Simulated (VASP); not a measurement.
**HoNb3I: single point with PBE**

Crystal: HoNb3I.

```
CELL_PARAMETERS angstrom
4.87416 0.00000 0.00000
0.00000 4.87416 0.00000
0.00000 0.00000 4.87416
ATOMIC_POSITIONS crystal
Ho 0.00000 0.00000 0.00000
Nb 0.50000 0.00000 0.00000
Nb 0.00000 0.50000 0.00000
Nb 0.00000 0.00000 0.50000
I 0.50000 0.50000 0.50000
```

The cell was generated, and may not be a known phase.

```yaml
Program: VASP 6.6.1
Task: single point
Functional: PBE
Potentials_or_basis: VASP PAW PBE potentials, release 64 (Ho_3, Nb_sv, I), 4f in core
Cutoff: 500 eV
k_mesh: 4 × 4 × 4
Occupations: gaussian, width 0.1 eV
Spin: no spin polarisation
```

```yaml
Pressure: 11.2 GPa
Band_gap_on_the_k_mesh: zero (an odd number of electrons rules out a gap without spin polarisation)
```

Levels at points of the mesh, in eV from the Fermi level:
| k point | band 25 | band 26 | band 27 | band 28 | band 29 | band 30 |
| --- | --- | --- | --- | --- | --- | --- |
| (0.00, 0.00, 0.00) | -2.28 | -1.61 | -1.61 | -0.57 | 0.50 | 0.50 |
| (0.50, 0.00, 0.00) | -0.96 | -0.92 | -0.47 | -0.22 | -0.22 | -0.04 |
| (0.50, 0.50, 0.00) | -0.65 | -0.63 | -0.34 | 0.49 | 0.78 | 1.00 |
| (0.50, 0.50, 0.50) | -0.48 | -0.48 | 1.15 | 1.15 | 1.75 | 1.75 |

Wall time 77 s on 1 thread of Intel(R) Xeon(R) Platinum 8259CL CPU @ 2.50GHz (Skylake/Cascade Lake) (shared host), peak memory 0.22 GiB.

Caveat: the cell stands under pressure; spin-orbit coupling is left out, which moves the levels of the heavy elements; the 4f electrons are frozen in the core, so they carry no moment and show no levels; an odd number of electrons without spin polarisation forces a metal; a magnetic or distorted state may lie lower; the run has no spin polarisation. Spin polarisation is off, so any magnetic state and its effect on volume and gap are missing.
